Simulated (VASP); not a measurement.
Here is a VASP 6.6.1 calculation.

File INCAR:

```
PREC = Accurate
ENCUT = 520
EDIFF = 1E-7
ISMEAR = -1
SIGMA = 0.02
LREAL = False
LASPH = True
NELM = 100
ALGO = Normal
ISIF = 2
LWAVE = False
LCHARG = True
GGA = PE
LELF = True
LVHAR = True
NBANDS = 15
```

KPOINTS

```
Automatic mesh
0
Gamma
  10 10 10
```

POSCAR

```
SiO2
1.0
    0.0000000000      2.3493018701      2.3493018701
    2.3493018701      0.0000000000      2.3493018701
    2.3493018701      2.3493018701      0.0000000000
Si O
1 2
Direct
    0.0000000000      0.0000000000      0.0000000000
    0.2500000000      0.2500000000      0.2500000000
    0.7500000000      0.7500000000      0.7500000000
```

Potentials or basis: VASP PAW PBE potentials, release 64 (Si, O).

Command:

```sh
$ cat potpaw_PBE.64/Si/POTCAR potpaw_PBE.64/O/POTCAR > POTCAR
$ mpirun -np 1 vasp_std > vasp.out
```

Q: What does it give for the band gap on the k mesh?

A: 0.80 eV (least direct gap 1.89 eV).

Q: Estimate the pressure.

A: -16.9 GPa.

Caveat: the cell differs from its parent crystal (strain +3.8%); the cell stands under tension; the structure was generated, so it needn't be the stable form of SiO2; semilocal functionals underestimate gaps, and a narrow one can read as zero. A k mesh can miss the band edges.

The PBE single point behind this (3 atoms in its input) took 21 s (wall time) on one MPI rank of Intel Xeon Platinum 8488C (Sapphire Rapids). The host was shared with other jobs.
